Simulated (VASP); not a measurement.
# Ni3Ge (P1) in VASP: single point with PBEsol

Aim: the single point of Ni3Ge with PBEsol.

Everything below comes from runs of VASP 6.6.1. Logs are shortened: lines on timing, memory, paths and dates and some standing lists are left out, and cuts for length are marked.

### Step 1. The cell of the first run

The typed cell holds 4 atoms: a = 3.492 Å, b = 3.519 Å, c = 3.520 Å, α = 91.12°, β = 89.57°, γ = 88.92°.

### Step 2. Single point, PBEsol

File INCAR:

```
PREC     = Accurate       # precision mode
ENCUT    = 620            # plane-wave cutoff, eV
EDIFF    = 1E-6           # SCF threshold, eV
ISMEAR   = 0              # smearing method
SIGMA    = 0.1            # smearing width, eV
LREAL    = False          # projectors in reciprocal space
LASPH    = True           # aspherical terms in the spheres
NELM     = 300            # most SCF steps
ALGO     = All            # electronic algorithm
ISIF     = 2              # what is computed and relaxed
LWAVE    = False          # write WAVECAR
LCHARG   = False          # write CHGCAR
GGA      = PS             # functional
NBANDS   = 30             # bands
GGA_COMPAT= False        
ISEARCH  = 1
```

File KPOINTS:

```
Automatic mesh
0
Gamma
  1 1 1
```

File POSCAR:

```
Ni3Ge
1.0
    3.4921308755      0.0330371922      0.0133476459
    0.0330371922      3.5189143404     -0.0344976617
    0.0133476459     -0.0344976617      3.5199447481
Ni Ge
3 1
Direct
    0.4739496166      0.0232595574      0.5124385135
   -0.0224428142      0.4625648026      0.4958186937
    0.4663278887      0.5002115001     -0.0363427871
   -0.0032233850      0.0275891387     -0.0046931609
```

Potentials or basis: VASP PAW PBE potentials, release 64 (Ni, Ge_d).

Launch:

```console
> cat potpaw_PBE.64/Ni/POTCAR potpaw_PBE.64/Ge_d/POTCAR > POTCAR
> mpirun -np 4 vasp_gam > vasp.out
```

OUTCAR:

```text
PREC = Accurate
   ENCUT = 620
   EDIFF = 1E-6
   ISMEAR = 0
   LREAL = False
   LASPH = True
   NELM = 300
   ISIF = 2
   GGA = PS

 ion  position               nearest neighbor table
   1  0.474  0.023  0.512-   3 2.29   2 2.30   2 2.36   4 2.37   3 2.46   4 2.48   4 2.50   4 2.57
                             3 2.58   2 2.62   3 2.64   2 2.65
   2  0.978  0.463  0.496-   1 2.30   4 2.31   4 2.35   1 2.36   3 2.38   3 2.42   3 2.53   3 2.60
                             1 2.62   4 2.63   1 2.65   4 2.68
   3  0.466  0.500  0.964-   1 2.29   4 2.36   2 2.38   2 2.42   4 2.45   1 2.46   4 2.47   2 2.53
                             1 2.58   2 2.60   1 2.64   4 2.65
   4  0.997  0.028  0.995-   2 2.31   2 2.35   3 2.36   1 2.37   3 2.45   3 2.47   1 2.48   1 2.50
                             1 2.57   2 2.63   3 2.65   2 2.68

  LATTYP: Found a triclinic cell.
 ALAT       =     3.4923126531
 B/A-ratio  =     1.4062617077
 C/A-ratio  =     1.7449356433
 COS(alpha) =     0.0048799845
 COS(beta)  =     0.5882935435
 COS(gamma) =     0.6976270717

  Lattice vectors:

 A1 = (  -3.4921308755,  -0.0330371922,  -0.0133476459)
 A2 = (  -3.4590936833,   3.4858771482,  -0.0478453076)
 A3 = (  -3.5385157136,  -3.5174538709,  -3.4987947323)

Analysis of symmetry for initial positions (statically):
=====================================================================
 Subroutine PRICEL returns:
 Original cell was already a primitive cell.

 Routine SETGRP: Setting up the symmetry group for a
 triclinic supercell.

 Subroutine GETGRP returns: Found  1 space group operations
 (whereof  1 operations were pure point group operations)
 out of a pool of  2 trial point group operations.

The static configuration has the point symmetry C_1 .

Analysis of symmetry for dynamics (positions and initial velocities):
=====================================================================
 Subroutine PRICEL returns:
 Original cell was already a primitive cell.

 Routine SETGRP: Setting up the symmetry group for a
 triclinic supercell.

 Subroutine GETGRP returns: Found  1 space group operations
 (whereof  1 operations were pure point group operations)
 out of a pool of  2 trial point group operations.

The dynamic configuration has the point symmetry C_1 .

 Subroutine INISYM returns: Found  1 space group operations
 (whereof  1 operations are pure point group operations),
 and found     1 'primitive' translations

----------------------------------------------------------------------------------------

                                     Primitive cell

  volume of cell :      43.2462

  direct lattice vectors                    reciprocal lattice vectors
     3.492130876  0.033037192  0.013347646     0.286387903 -0.002699648 -0.001112442
     0.033037192  3.518914340 -0.034497662    -0.002699648  0.284231312  0.002795882
     0.013347646 -0.034497662  3.519944748    -0.001112442  0.002795882  0.284126988

  length of vectors
     3.492312653  3.519238509  3.520139099     0.286402787  0.284257883  0.284142922

  position of ions in fractional coordinates (direct lattice)
     0.473949617  0.023259557  0.512438514
     0.977557186  0.462564803  0.495818694
     0.466327889  0.500211500  0.963657213
     0.996776615  0.027589139  0.995306839

  ion indices of the primitive-cell ions
   primitive index   ion index
                 1           1
                 2           2
                 3           3
                 4           4

----------------------------------------------------------------------------------------

 KPOINTS: Automatic mesh

Automatic generation of k-mesh.
 Grid dimensions read from file:
 generate k-points for:    1    1    1

 Generating k-lattice:

  Cartesian coordinates                     Fractional coordinates (reciprocal lattice)
     0.286387903 -0.002699648 -0.001112442     1.000000000  0.000000000  0.000000000
    -0.002699648  0.284231312  0.002795882     0.000000000  1.000000000 -0.000000000
    -0.001112442  0.002795882  0.284126988     0.000000000  0.000000000  1.000000000

  Length of vectors
     0.286402787  0.284257883  0.284142922

  Shift w.r.t. Gamma in fractional coordinates (k-lattice)
     0.000000000  0.000000000  0.000000000

 Subroutine IBZKPT returns following result:
 ===========================================

 Found      1 irreducible k-points:

 Following reciprocal coordinates:
            Coordinates               Weight
  0.000000  0.000000  0.000000      1.000000
   k-points           NKPTS =      1   k-points in BZ     NKDIM =      1   number of bands    NBANDS=     32
   number of dos      NEDOS =    301   number of ions     NIONS =      4
   total plane-waves  NPLWV =  25200
   dimension x,y,z NGX =    28 NGY =   30 NGZ =   30
   dimension x,y,z NGXF=    56 NGYF=   60 NGZF=   60
   ions per type =               3   1
   NGX,Y,Z   is equivalent  to a cutoff of  13.33, 14.17, 14.17 a.u.
   NGXF,Y,Z  is equivalent  to a cutoff of  26.66, 28.34, 28.34 a.u.
 SYSTEM =  unknown system
   PREC   = accura    normal or accurate (medium, high low for compatibility)
   ISTART =      0    job   : 0-new  1-cont  2-samecut
   ICHARG =      2    charge: 1-file 2-atom 10-const
   ISPIN  =      1    spin polarized calculation?
   LNONCOLLINEAR =      F non collinear calculations
   LSORBIT =      F    spin-orbit coupling
   LASPH  =      T    aspherical Exc in radial PAW
   ENCUT  =  620.0 eV  45.57 Ry    6.75 a.u.   7.09  7.14  7.15*2*pi/ulx,y,z
   NELM   =    300;   NELMIN=  2; NELMDL= -5     # of ELM steps
   EDIFF  = 0.1E-05   stopping-criterion for ELM
   LREAL  =      F    real-space projection
   EDIFFG = 0.1E-04   stopping-criterion for IOM
   NSW    =      0    number of steps for IOM
   IBRION =     -1    ionic relax: 0-MD 1-quasi-New 2-CG
   NFREE  =      0    steps in history (QN), initial steepest desc. (CG)
   ISIF   =      2    stress and relaxation
   ISYM   =      2    0-nonsym 1-usesym 2-fastsym
   POTIM  = 0.5000    time-step for ionic-motion
   TEBEG  =    0.0;   TEEND  =   0.0 temperature during run
   PSTRESS=    0.0 pullay stress
   NELECT =      44.0000    total number of electrons
   NUPDOWN=      -1.0000    fix difference up-down
   EMIN   =  10.00;   EMAX   =-10.00  energy-range for DOS
   EFERMI =   0.00;   METHOD = LEGACY
   ISMEAR =     0;   SIGMA  =   0.10  broadening in eV -4-tet -1-fermi 0-gaus
   EFERMI_NEDOS =   21; number of points for ismear=-14 and -15
   IALGO  =     58    algorithm
   IMIX   =      4    mixing-type and parameters
     AMIX     =   0.40;   BMIX     =  1.00
     AMIX_MAG =   1.60;   BMIX_MAG =  1.00
  volume/ion in A,a.u.               =      10.81        72.96
  Fermi-wavevector in a.u.,A,eV,Ry     =   1.646555  3.111538 36.887362  2.711145
  Thomas-Fermi vector in A             =   2.736164
   LORBIT       =      0    0 simple, 1 ext, 2 COOP (PROOUT), +10 PAW based schemes
   GGA     = PS    functional components
   LHFCALC =     F    Hartree Fock is set to
   AEXX    =    0.0000 exact exchange contribution
   IVDW    =     0    specifies the selected vdW correction
   LEPSILON=     F    determine dielectric tensor
   LRPA    =     F    only Hartree local field effects (RPA)
 non-spin polarized calculation
 Gauss-broadening in eV      SIGMA  =   0.10
  energy-cutoff  :      620.00
  volume of cell :       43.25
 maximum number of plane-waves:       756
   NGX = 15   NGY = 15   NGZ = 15

 number of electron      44.0000002 magnetization

 Free energy of the ion-electron system (eV)
  ---------------------------------------------------
  ext. energy  EPLUGINS =         0.00000000
  ---------------------------------------------------
  free energy    TOTEN  =       -14.39992970 eV

  energy without entropy =      -14.16194654  energy(sigma->0) =      -14.28093812

 E-fermi :  10.1627     XC(G=0): -13.7271

 val. band max:       10.1382512157   @ k =   0.0000   0.0000   0.0000
 cond. band min:      10.2146702051   @ k =   0.0000   0.0000   0.0000
 fundamental gap:      0.0764189895
 Fermi energy:        10.1626989708

 k-point     1 :       0.0000    0.0000    0.0000
  band No.  band energies     occupation
      1     -13.1143      2.00000
      2     -13.0853      2.00000
      3     -13.0468      2.00000
      4     -12.9768      2.00000
      5     -12.9524      2.00000
      6      -1.9718      2.00000
      7       4.9217      2.00000
      8       6.2186      2.00000
      9       6.4267      2.00000
     10       6.5339      2.00000
     11       6.6050      2.00000
     12       6.7276      2.00000
     13       8.4343      2.00000
     14       8.7634      2.00000
     15       8.9624      2.00000
     16       9.1820      2.00000
     17       9.2607      2.00000
     18       9.6838      2.00000
     19       9.9422      1.99812
     20      10.1016      1.59852
     21      10.1237      1.39689
     22      10.1332      1.30396
     23      10.1383      1.24852
     24      10.2147      0.45400
     25      14.5784      0.00000
     26      17.1751      0.00000
     27      17.4623      0.00000
     28      20.9970      0.00000
     29      21.2123      0.00000
     30      21.6941      0.00000
     31      23.8284      0.00000
     32      24.3258      0.00000

------------------------ aborting loop because EDIFF is reached ----------------------------------------

  FORCE on cell =-STRESS in cart. coord.  units (eV):
  Direction    XX          YY          ZZ          XY          YZ          ZX
  --------------------------------------------------------------------------------------
  -------------------------------------------------------------------------------------
  Total       15.3825708      2.5922394      9.6926992     -0.3380959      1.4751247     -0.2869210
  in kB      569.8904265     96.0367710    359.0931939    -12.5257111     54.6501280    -10.6297914
  external PRESSURE =     341.6734638 kB  Pullay stress =       0.0000000 kB

 VOLUME and BASIS-vectors are now :
 -----------------------------------------------------------------------------
  energy-cutoff  :      620.00
  volume of cell :       43.25
      direct lattice vectors                 reciprocal lattice vectors
     3.492130876  0.033037192  0.013347646     0.286387903 -0.002699648 -0.001112442
     0.033037192  3.518914340 -0.034497662    -0.002699648  0.284231312  0.002795882
     0.013347646 -0.034497662  3.519944748    -0.001112442  0.002795882  0.284126988

 POSITION                                       TOTAL-FORCE (eV/Angst)
 -----------------------------------------------------------------------------------
      1.66270      0.07983      1.80928         1.470875     -0.084480      0.584984
      3.43566      1.64292      1.74235        -0.292446     -2.127706     -1.147819
      1.65787      1.74236      3.38099        -0.062591      3.978818      0.298776
      3.49507      0.09568      3.51578        -1.115838     -1.766632      0.264060
 -----------------------------------------------------------------------------------
    total drift:                               -0.003963     -0.005789      0.001169

  FREE ENERGIE OF THE ION-ELECTRON SYSTEM (eV)
  ---------------------------------------------------
  free  energy   TOTEN  =       -14.3999296962 eV

  energy  without entropy=      -14.1619525889  energy(sigma->0) =      -14.28094114
```

Wall time 68 s (4 MPI ranks of AMD EPYC 7R43 (Zen 3), shared host); peak memory 0.08 GiB.

What came out:

* Free energy: -14.3999 eV
* Pressure: 34.2 GPa
* Largest force: 3.991 eV/Å

Forces on the atoms (eV/Å):
```
Ni   1.471 -0.084  0.585
Ni  -0.292 -2.128 -1.148
Ni  -0.063  3.979  0.299
Ge  -1.116 -1.767  0.264
```

Caveat: the k points lie up to 1.80 Å⁻¹ apart, too coarse for converged energies, forces and pressures; the PAW data sets were made with another functional, which shifts forces and pressure a little.
